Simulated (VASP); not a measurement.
# SiC (F-43m) in VASP: further runs, part 2 of 2

VASP 6.6.1.

### 6 Single point, PBE

This run uses another cell than the first one, of 6.98 Å³/atom.

File INCAR:

```
ALGO = Normal
EDIFF = 1E-6
ENCUT = 600
GGA = PE
GGA_COMPAT = F
ISIF = 2
ISMEAR = 0
LASPH = T
LCHARG = F
LREAL = F
LWAVE = F
NBANDS = 11
NELM = 120
PREC = Accurate
SIGMA = 0.02
```

File KPOINTS:

```
k-points
0
Gamma
  16 16 16
```

File POSCAR:

```
SiC
1.0
    0.0000000000      1.9110025703      1.9110025703
    1.9110025703      0.0000000000      1.9110025703
    1.9110025703      1.9110025703      0.0000000000
Si C
1 1
Direct
    0.0000000000      0.0000000000      0.0000000000
    0.2500000000      0.2500000000      0.2500000000
```

Potentials or basis: VASP PAW PBE potentials, release 64 (Si, C).

Started as:

```
$ cat potpaw_PBE.64/Si/POTCAR potpaw_PBE.64/C/POTCAR > POTCAR
$ mpirun -np 1 vasp_std > vasp.out
```

OUTCAR:

```text
EDIFF = 1E-6
   ENCUT = 600
   GGA = PE
   ISIF = 2
   ISMEAR = 0
   LASPH = T
   LREAL = F
   NELM = 120
   PREC = Accurate

 ion  position               nearest neighbor table
   1  0.000  0.000  0.000-   2 1.65   2 1.65   2 1.65   2 1.65
   2  0.250  0.250  0.250-   1 1.65   1 1.65   1 1.65   1 1.65

  LATTYP: Found a face centered cubic cell.
 ALAT       =     3.8220051406

  Lattice vectors:

 A1 = (   0.0000000000,   1.9110025703,   1.9110025703)
 A2 = (   1.9110025703,   0.0000000000,   1.9110025703)
 A3 = (   1.9110025703,   1.9110025703,   0.0000000000)

Analysis of symmetry for initial positions (statically):
=====================================================================
 Subroutine PRICEL returns:
 Original cell was already a primitive cell.

 Routine SETGRP: Setting up the symmetry group for a
 face centered cubic supercell.

 Subroutine GETGRP returns: Found 24 space group operations
 (whereof 24 operations were pure point group operations)
 out of a pool of 48 trial point group operations.

The static configuration has the point symmetry T_d .

Analysis of symmetry for dynamics (positions and initial velocities):
=====================================================================
 Subroutine PRICEL returns:
 Original cell was already a primitive cell.

 Routine SETGRP: Setting up the symmetry group for a
 face centered cubic supercell.

 Subroutine GETGRP returns: Found 24 space group operations
 (whereof 24 operations were pure point group operations)
 out of a pool of 48 trial point group operations.

The dynamic configuration has the point symmetry T_d .

 Subroutine INISYM returns: Found 24 space group operations
 (whereof 24 operations are pure point group operations),
 and found     1 'primitive' translations

----------------------------------------------------------------------------------------

                                     Primitive cell

  volume of cell :      13.9577

  direct lattice vectors                    reciprocal lattice vectors
     0.000000000  1.911002570  1.911002570    -0.261642767  0.261642767  0.261642767
     1.911002570  0.000000000  1.911002570     0.261642767 -0.261642767  0.261642767
     1.911002570  1.911002570  0.000000000     0.261642767  0.261642767 -0.261642767

  length of vectors
     2.702565753  2.702565753  2.702565753     0.453178566  0.453178566  0.453178566

  position of ions in fractional coordinates (direct lattice)
     0.000000000  0.000000000  0.000000000
     0.250000000  0.250000000  0.250000000

  ion indices of the primitive-cell ions
   primitive index   ion index
                 1           1
                 2           2

----------------------------------------------------------------------------------------

 KPOINTS: k-points

Automatic generation of k-mesh.
 Grid dimensions read from file:
 generate k-points for:   16   16   16

 Generating k-lattice:

  Cartesian coordinates                     Fractional coordinates (reciprocal lattice)
    -0.016352673  0.016352673  0.016352673     0.062500000  0.000000000  0.000000000
     0.016352673 -0.016352673  0.016352673     0.000000000  0.062500000  0.000000000
     0.016352673  0.016352673 -0.016352673     0.000000000  0.000000000  0.062500000

  Length of vectors
     0.028323660  0.028323660  0.028323660

  Shift w.r.t. Gamma in fractional coordinates (k-lattice)
     0.000000000  0.000000000  0.000000000

 Subroutine IBZKPT returns following result:
 ===========================================

 Found    145 irreducible k-points:

 Following reciprocal coordinates:
            Coordinates               Weight
  0.000000  0.000000  0.000000      1.000000
  0.062500  0.000000  0.000000      8.000000
  0.125000  0.000000  0.000000      8.000000
  0.187500  0.000000  0.000000      8.000000
  0.250000  0.000000  0.000000      8.000000
  0.312500  0.000000  0.000000      8.000000
[... 16 lines left out ...]
 -0.125000  0.062500  0.000000     24.000000
 -0.062500  0.062500  0.000000     12.000000
 [... further k-points ...]
   k-points           NKPTS =    145   k-points in BZ     NKDIM =    145   number of bands    NBANDS=     11
   number of dos      NEDOS =    301   number of ions     NIONS =      2
   total plane-waves  NPLWV =  13824
   dimension x,y,z NGX =    24 NGY =   24 NGZ =   24
   dimension x,y,z NGXF=    48 NGYF=   48 NGZF=   48
   ions per type =               1   1
   NGX,Y,Z   is equivalent  to a cutoff of  14.76, 14.76, 14.76 a.u.
   NGXF,Y,Z  is equivalent  to a cutoff of  29.53, 29.53, 29.53 a.u.
 SYSTEM =  unknown system
   PREC   = accura    normal or accurate (medium, high low for compatibility)
   ISTART =      0    job   : 0-new  1-cont  2-samecut
   ICHARG =      2    charge: 1-file 2-atom 10-const
   ISPIN  =      1    spin polarized calculation?
   LNONCOLLINEAR =      F non collinear calculations
   LSORBIT =      F    spin-orbit coupling
   LASPH  =      T    aspherical Exc in radial PAW
   ENCUT  =  600.0 eV  44.10 Ry    6.64 a.u.   5.40  5.40  5.40*2*pi/ulx,y,z
   NELM   =    120;   NELMIN=  2; NELMDL= -5     # of ELM steps
   EDIFF  = 0.1E-05   stopping-criterion for ELM
   LREAL  =      F    real-space projection
   EDIFFG = 0.1E-04   stopping-criterion for IOM
   NSW    =      0    number of steps for IOM
   IBRION =     -1    ionic relax: 0-MD 1-quasi-New 2-CG
   NFREE  =      0    steps in history (QN), initial steepest desc. (CG)
   ISIF   =      2    stress and relaxation
   ISYM   =      2    0-nonsym 1-usesym 2-fastsym
   POTIM  = 0.5000    time-step for ionic-motion
   TEBEG  =    0.0;   TEEND  =   0.0 temperature during run
   PSTRESS=    0.0 pullay stress
   NELECT =       8.0000    total number of electrons
   NUPDOWN=      -1.0000    fix difference up-down
   EMIN   =  10.00;   EMAX   =-10.00  energy-range for DOS
   EFERMI =   0.00;   METHOD = LEGACY
   ISMEAR =     0;   SIGMA  =   0.02  broadening in eV -4-tet -1-fermi 0-gaus
   EFERMI_NEDOS =   21; number of points for ismear=-14 and -15
   IALGO  =     38    algorithm
   IMIX   =      4    mixing-type and parameters
     AMIX     =   0.40;   BMIX     =  1.00
     AMIX_MAG =   1.60;   BMIX_MAG =  1.00
  volume/ion in A,a.u.               =       6.98        47.10
  Fermi-wavevector in a.u.,A,eV,Ry     =   1.359879  2.569798 25.160853  1.849271
  Thomas-Fermi vector in A             =   2.486589
   LORBIT       =      0    0 simple, 1 ext, 2 COOP (PROOUT), +10 PAW based schemes
   GGA     = PE    functional components
   LHFCALC =     F    Hartree Fock is set to
   AEXX    =    0.0000 exact exchange contribution
   IVDW    =     0    specifies the selected vdW correction
   LEPSILON=     F    determine dielectric tensor
   LRPA    =     F    only Hartree local field effects (RPA)
 non-spin polarized calculation
 Gauss-broadening in eV      SIGMA  =   0.02
  energy-cutoff  :      600.00
  volume of cell :       13.96
 maximum number of plane-waves:       487
 NGX is ok and might be reduce to    24

 number of electron       8.0000000 magnetization

 Free energy of the ion-electron system (eV)
  ---------------------------------------------------
  ext. energy  EPLUGINS =         0.00000000
  ---------------------------------------------------
  free energy    TOTEN  =       -12.08438134 eV

  energy without entropy =      -12.08438134  energy(sigma->0) =      -12.08438134

 E-fermi :  13.3437     XC(G=0): -13.1650

 val. band max:       13.1783307919   @ k =  -0.0625   0.0625   0.0000
 cond. band min:      14.0628674876   @ k =   0.5000   0.5000   0.0000
 fundamental gap:      0.8845366957
 Fermi energy:        13.3436960544

 k-point     1 :       0.0000    0.0000    0.0000
  band No.  band energies     occupation
      1      -5.6436      2.00000
      2      13.1647      2.00000
      3      13.1647      2.00000
      4      13.1647      2.00000
      5      23.8485      0.00000
      6      23.8485      0.00000
      7      23.8485      0.00000
      8      24.2471      0.00000
      9      30.3038      0.00000
     10      30.3038      0.00000
     11      34.0779      0.00000
[... 309 lines left out ...]
 k-point    24 :      -0.0625    0.0625    0.0000
  band No.  band energies     occupation
      1      -5.3699      2.00000
      2      12.2053      2.00000
      3      12.6857      2.00000
      4      13.1783      2.00000
      5      23.4983      0.00000
      6      24.0298      0.00000
      7      24.3469      0.00000
      8      25.0288      0.00000
      9      28.2969      0.00000
     10      29.6116      0.00000
     11      34.0607      0.00000

 [... further k-points ...]
[... 5 lines left out ...]
  --------------------------------------------------------------------------------------
  -------------------------------------------------------------------------------------
  Total       16.2826362     16.2826362     16.2826362     -0.0000000      0.0000000     -0.0000000
  in kB     1869.0524632   1869.0524632   1869.0524632     -0.0000000      0.0000000     -0.0000000
  external PRESSURE =    1869.0524632 kB  Pullay stress =       0.0000000 kB

 VOLUME and BASIS-vectors are now :
 -----------------------------------------------------------------------------
  energy-cutoff  :      600.00
  volume of cell :       13.96
      direct lattice vectors                 reciprocal lattice vectors
     0.000000000  1.911002570  1.911002570    -0.261642767  0.261642767  0.261642767
     1.911002570  0.000000000  1.911002570     0.261642767 -0.261642767  0.261642767
     1.911002570  1.911002570  0.000000000     0.261642767  0.261642767 -0.261642767

 POSITION                                       TOTAL-FORCE (eV/Angst)
 -----------------------------------------------------------------------------------
      0.00000      0.00000      0.00000         0.000000     -0.000000     -0.000000
      0.95550      0.95550      0.95550        -0.000000      0.000000      0.000000
 -----------------------------------------------------------------------------------
    total drift:                               -0.000000     -0.000000     -0.000000

  FREE ENERGIE OF THE ION-ELECTRON SYSTEM (eV)
  ---------------------------------------------------
  free  energy   TOTEN  =       -12.0843813428 eV

  energy  without entropy=      -12.0843813428  energy(sigma->0) =      -12.08438134
```

OSZICAR:

```text
N       E                     dE             d eps       ncg     rms          rms(c)
DAV:   1     0.686117676098E+01    0.68612E+01   -0.47978E+03  3446   0.728E+02
DAV:   2    -0.148379656381E+02   -0.21699E+02   -0.20773E+02  4067   0.130E+02
DAV:   3    -0.153605228935E+02   -0.52256E+00   -0.52123E+00  3873   0.153E+01
DAV:   4    -0.153617858071E+02   -0.12629E-02   -0.12629E-02  3611   0.961E-01
DAV:   5    -0.153617890008E+02   -0.31937E-05   -0.31937E-05  3924   0.447E-02    0.144E+01
DAV:   6    -0.123505970493E+02    0.30112E+01   -0.73463E+00  3457   0.143E+01    0.685E+00
DAV:   7    -0.120953526889E+02    0.25524E+00   -0.11188E+00  3726   0.613E+00    0.270E+00
DAV:   8    -0.120842003570E+02    0.11152E-01   -0.24582E-02  3535   0.115E+00    0.209E-01
DAV:   9    -0.120843271662E+02   -0.12681E-03   -0.62084E-04  3890   0.181E-01    0.142E-01
DAV:  10    -0.120843804918E+02   -0.53326E-04   -0.76780E-05  3538   0.651E-02    0.236E-02
DAV:  11    -0.120843813428E+02   -0.85106E-06   -0.59170E-06  3829   0.157E-02
   1 F= -.12084381E+02 E0= -.12084381E+02  d E =-.674673E-34
```

stdout:

```text
POSCAR found type information on POSCAR SiC
 POSCAR found :  2 types and       2 ions
 scaLAPACK will be used
 LDA part: xc-table for (Slater+PW92), standard interpolation
 POSCAR, INCAR and KPOINTS ok, starting setup
 FFT: planning ... GRIDC
 FFT: planning ... GRID_SOFT
 FFT: planning ... GRID
 WAVECAR not read
 entering main loop
```

It took 20 s on 1 thread of Intel Xeon 8481C, shared host; peak memory 0.15 GiB.

What came out:

| Quantity | Value |
| --- | --- |
| Free energy | -12.0844 eV |
| Pressure | 186.9 GPa |
| Band gap on the k mesh | 0.88 eV (least direct gap 4.79 eV) |

Levels at points of the mesh, in eV from the valence-band top:
| k point | band 2 | band 3 | band 4 | band 5 | band 6 | band 7 |
| --- | --- | --- | --- | --- | --- | --- |
| (0.00, 0.00, 0.00) | -0.01 | -0.01 | -0.01 | 10.67 | 10.67 | 10.67 |
| (0.50, 0.00, 0.00) | -11.00 | -1.08 | -1.08 | 9.02 | 9.02 | 9.38 |
| (0.50, 0.50, 0.00) | -9.32 | -3.91 | -3.91 | 0.88 | 6.01 | 19.05 |

Caveat: the cell stands under pressure. A k mesh can miss the band edges.

### 7 The runs side by side

```tsv
task	cell	k mesh	gap on the mesh (eV)	pressure (GPa)
single point	a = 2.783 Å, angles 60.0°, 2 atoms	12 × 12 × 12	1.02	124.5
single point	a = 2.639 Å, angles 60.0°, 2 atoms	16 × 16 × 16	0.78	249.4
relaxation of cell and atoms	relaxed to 1e-06 GPa from a = 2.982 Å, angles 60.0°, 2 atoms	16 × 16 × 16	1.37	0.0
relaxation of cell and atoms	relaxed to 125 GPa from a = 2.783 Å, angles 60.0°, 2 atoms	16 × 16 × 16	1.01	125.0
single point	a = 2.703 Å, angles 60.0°, 2 atoms	16 × 16 × 16	0.88	186.9
```

Alike in all rows: level PBE; potentials or basis VASP PAW PBE potentials, release 64 (Si, C); no spin polarisation; cutoff (eV) 600; smearing gaussian 0.02 eV.

Caveats: the cell stands under pressure (at least some runs); the cell is relaxed towards a set pressure, so the run minimises the enthalpy, not the energy (at least some runs); semilocal functionals underestimate gaps, and a narrow one can read as zero (at least some runs).

Total energies depend on the potentials used, so only differences within one code and one set of settings carry meaning.
